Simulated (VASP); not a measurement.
# YN (Fm-3m) in VASP: settings compared, part 2 of 2

VASP 6.6.1.

### 3 Electric field gradients, PBE

Contents of INCAR:

```
SYSTEM = YN
  ALGO = Normal
  EDIFF = 1E-8
  ENCUT = 520
  GGA = PE
  GGA_COMPAT = .False.
  ISIF = 2
  ISMEAR = -1
  LASPH = .True.
  LCHARG = .False.
  LEFG = .True.
  LREAL = .False.
  LWAVE = .False.
  NBANDS = 15
  NELM = 120
  PREC = Accurate
  SIGMA = 0.05
```

Contents of KPOINTS:

```
k-points
0
Gamma
  9 9 9
  0 0 0
```

Contents of POSCAR:

```
YN
1.0
    0.0000000000      2.4385000000      2.4385000000
    2.4385000000      0.0000000000      2.4385000000
    2.4385000000      2.4385000000      0.0000000000
Y N
1 1
Direct
    0.0000000000      0.0000000000      0.0000000000
    0.5000000000      0.5000000000      0.5000000000
```

Potentials or basis: VASP PAW PBE potentials, release 64 (Y_sv, N).

Run with:

```sh
$ cat potpaw_PBE.64/Y_sv/POTCAR potpaw_PBE.64/N/POTCAR > POTCAR
$ mpirun -np 1 vasp_std > vasp.out
```

OUTCAR:

```text
SYSTEM = YN
   EDIFF = 1E-8
   ENCUT = 520
   GGA = PE
   ISIF = 2
   ISMEAR = -1
   LASPH = .True.
   LREAL = .False.
   NELM = 120
   PREC = Accurate

 ion  position               nearest neighbor table
   1  0.000  0.000  0.000-   2 2.44   2 2.44   2 2.44   2 2.44   2 2.44   2 2.44
   2  0.500  0.500  0.500-   1 2.44   1 2.44   1 2.44   1 2.44   1 2.44   1 2.44

  LATTYP: Found a face centered cubic cell.
 ALAT       =     4.8770000000

  Lattice vectors:

 A1 = (   0.0000000000,   2.4385000000,   2.4385000000)
 A2 = (   2.4385000000,   0.0000000000,   2.4385000000)
 A3 = (   2.4385000000,   2.4385000000,   0.0000000000)

Analysis of symmetry for initial positions (statically):
=====================================================================
 Subroutine PRICEL returns:
 Original cell was already a primitive cell.

 Routine SETGRP: Setting up the symmetry group for a
 face centered cubic supercell.

 Subroutine GETGRP returns: Found 48 space group operations
 (whereof 48 operations were pure point group operations)
 out of a pool of 48 trial point group operations.

The static configuration has the point symmetry O_h .

Analysis of symmetry for dynamics (positions and initial velocities):
=====================================================================
 Subroutine PRICEL returns:
 Original cell was already a primitive cell.

 Routine SETGRP: Setting up the symmetry group for a
 face centered cubic supercell.

 Subroutine GETGRP returns: Found 48 space group operations
 (whereof 48 operations were pure point group operations)
 out of a pool of 48 trial point group operations.

The dynamic configuration has the point symmetry O_h .
[... 166 lines left out ...]
     11       7.3499      0.00000
     12       8.4184      0.00000
     13       9.3474      0.00000
     14       9.3474      0.00000
[... 401 lines left out ...]
      2     -17.0911      2.00000
      3     -16.5622      2.00000
      4     -16.5622      2.00000
      5      -8.2574      2.00000
      6       2.5516      2.00000
      7       3.7971      1.99991
      8       3.7971      1.99991
      9       4.4340      0.12400
     10      11.0276      0.00000
     11      11.3806      0.00000
     12      12.0819      0.00000
     13      12.0819      0.00000
     14      14.4741      0.00000
     15      16.1234      0.00000

 [... further k-points ...]
[... 5 lines left out ...]
  --------------------------------------------------------------------------------------
  -------------------------------------------------------------------------------------
  Total        0.5029939      0.5029939      0.5029939      0.0000000      0.0000000      0.0000000
  in kB       27.7891338     27.7891338     27.7891338      0.0000000      0.0000000      0.0000000
  external PRESSURE =      27.7891338 kB  Pullay stress =       0.0000000 kB

 VOLUME and BASIS-vectors are now :
 -----------------------------------------------------------------------------
  energy-cutoff  :      520.00
  volume of cell :       29.00
      direct lattice vectors                 reciprocal lattice vectors
     0.000000000  2.438500000  2.438500000    -0.205044084  0.205044084  0.205044084
     2.438500000  0.000000000  2.438500000     0.205044084 -0.205044084  0.205044084
     2.438500000  2.438500000  0.000000000     0.205044084  0.205044084 -0.205044084

 POSITION                                       TOTAL-FORCE (eV/Angst)
 -----------------------------------------------------------------------------------
      0.00000      0.00000      0.00000         0.000000     -0.000000     -0.000000
      2.43850      2.43850      2.43850        -0.000000      0.000000      0.000000
 -----------------------------------------------------------------------------------
    total drift:                                0.000000      0.000000      0.000000

  FREE ENERGIE OF THE ION-ELECTRON SYSTEM (eV)
  ---------------------------------------------------
  free  energy   TOTEN  =       -18.2238591924 eV

  energy  without entropy=      -18.2234986090  energy(sigma->0) =      -18.22367890

 Electric field gradients (V/A^2)
---------------------------------------------------------------------
 ion       V_xx      V_yy      V_zz      V_xy      V_xz      V_yz
---------------------------------------------------------------------
   1       0.000     0.000    -0.000     0.000     0.000     0.000
   2      -0.000     0.000    -0.000    -0.001    -0.001    -0.001
---------------------------------------------------------------------

 Electric field gradients after diagonalization (V/A^2)
 (convention: |V_zz| > |V_xx| > |V_yy|)
----------------------------------------------------------------------
 ion       V_xx      V_yy      V_zz     asymmetry (V_yy - V_xx)/ V_zz
----------------------------------------------------------------------
   1      -0.000    -0.000     0.000       0.000
   2       0.001     0.001    -0.002       0.000
----------------------------------------------------------------------

           NMR quadrupolar parameters

 Cq : quadrupolar parameter    Cq=e*Q*V_zz/h
 eta: asymmetry parameters     (V_yy - V_xx)/ V_zz
 Q  : nuclear electric quadrupole moment in mb (millibarn)
----------------------------------------------------------------------
 ion       Cq(MHz)       eta       Q (mb)
----------------------------------------------------------------------
   1       0.000       0.000       1.000
   2      -0.000       0.000       1.000
----------------------------------------------------------------------
```

stdout:

```text
POSCAR found type information on POSCAR Y N
 POSCAR found :  2 types and       2 ions
 scaLAPACK will be used
 LDA part: xc-table for (Slater+PW92), standard interpolation
 POSCAR, INCAR and KPOINTS ok, starting setup
 FFT: planning ... GRIDC
 FFT: planning ... GRID_SOFT
 FFT: planning ... GRID
 WAVECAR not read
 entering main loop
ion   1

ion   2
```

It took 12 s on 1 thread of Intel Xeon 6975P-C (Granite Rapids), shared host; peak memory 0.18 GiB.

Results:

```yaml
Free_energy: -18.2239 eV
Pressure: 2.8 GPa
Band_gap_on_the_k_mesh: 0.24 eV, indirect (least direct gap 0.64 eV)
```

Caveat: without QUAD_EFG the Cq values of the log hold for a quadrupole moment of 1 mb, not for the nuclei. A k mesh can miss the band edges.
